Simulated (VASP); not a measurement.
## TeRu: single point with PBE+U

TeRu:

```
CELL_PARAMETERS angstrom
3.41538 0.00000 0.00000
0.00000 3.41538 0.00000
0.00000 0.00000 3.41538
ATOMIC_POSITIONS crystal
Ru 0.00000 0.00000 0.00000
Te 0.50000 0.50000 0.50000
```

```yaml
Program: VASP 6.6.1
Task: single point
Functional: PBE
Potentials_or_basis: VASP PAW PBE potentials, release 64 (Ru_pv, Te)
Cutoff: 500 eV
k_mesh: 6 × 6 × 6
Occupations: gaussian, width 0.05 eV
Spin: collinear spin, ferromagnetic start
Starting_moments: "[1.33, 0.05] μB"
Hubbard_terms: Ru d U = 3.0 eV, J = 0.9 eV
```

```
Pressure                                              : -8.9 GPa
Net moment                                            : 1.28 μB per cell
Site moments                                          : Ru +1.27; Te +0.04 μB
Valence electrons inside the program's atomic spheres : Ru 12.46; Te 3.27
```

Levels at points of the mesh, in eV from the Fermi level:
Spin up:
| k point | band 7 | band 8 | band 9 | band 10 | band 11 | band 12 | band 13 | band 14 | band 15 | band 16 |
| --- | --- | --- | --- | --- | --- | --- | --- | --- | --- | --- |
| (0.00, 0.00, 0.00) | -1.27 | -1.27 | -1.27 | -0.84 | -0.84 | -0.84 | 2.95 | 7.01 | 7.01 | 11.53 |
| (0.50, 0.00, 0.00) | -3.24 | -3.24 | -1.20 | -1.12 | 3.12 | 3.12 | 5.49 | 5.52 | 7.49 | 7.49 |
| (0.50, 0.50, 0.00) | -3.66 | -1.99 | -1.99 | -1.25 | -0.81 | 1.23 | 1.54 | 8.81 | 8.81 | 9.35 |
| (0.50, 0.50, 0.50) | -6.08 | -1.21 | -1.21 | 1.91 | 1.91 | 1.91 | 2.05 | 2.05 | 2.05 | 5.32 |
Spin down:
| k point | band 6 | band 7 | band 8 | band 9 | band 10 | band 11 | band 12 | band 13 |
| --- | --- | --- | --- | --- | --- | --- | --- | --- |
| (0.00, 0.00, 0.00) | -2.12 | -0.83 | -0.83 | -0.83 | -0.57 | -0.57 | -0.57 | 3.22 |
| (0.50, 0.00, 0.00) | -2.84 | -2.84 | -1.56 | -0.49 | 1.22 | 3.44 | 3.44 | 5.47 |
| (0.50, 0.50, 0.00) | -5.32 | -2.29 | -1.37 | -1.37 | -0.17 | 1.24 | 1.28 | 2.75 |
| (0.50, 0.50, 0.50) | -5.90 | -5.90 | 1.34 | 1.34 | 1.96 | 1.96 | 1.96 | 2.60 |

Eigenvalues of the final occupation matrices:
| site | spin | trace | eigenvalues |
| --- | --- | --- | --- |
| site 1 d | 1 | 3.72 | 0.69 0.69 0.69 0.83 0.83 |
| site 1 d | 2 | 2.45 | 0.37 0.37 0.57 0.57 0.57 |

Run time: 29 s on 1 thread of Intel Xeon 8481C, with other jobs on the host, peak memory 0.19 GiB.

Caveat: the cell stands under tension; an empty level that is flat over the whole mesh can mark a ghost state of the potentials, or a narrow d or f band; spin-orbit coupling is left out, which moves the levels of the heavy elements; the U is typed as a test and isn't derived for this compound. The state reached can hang on the start; a lower one may exist.
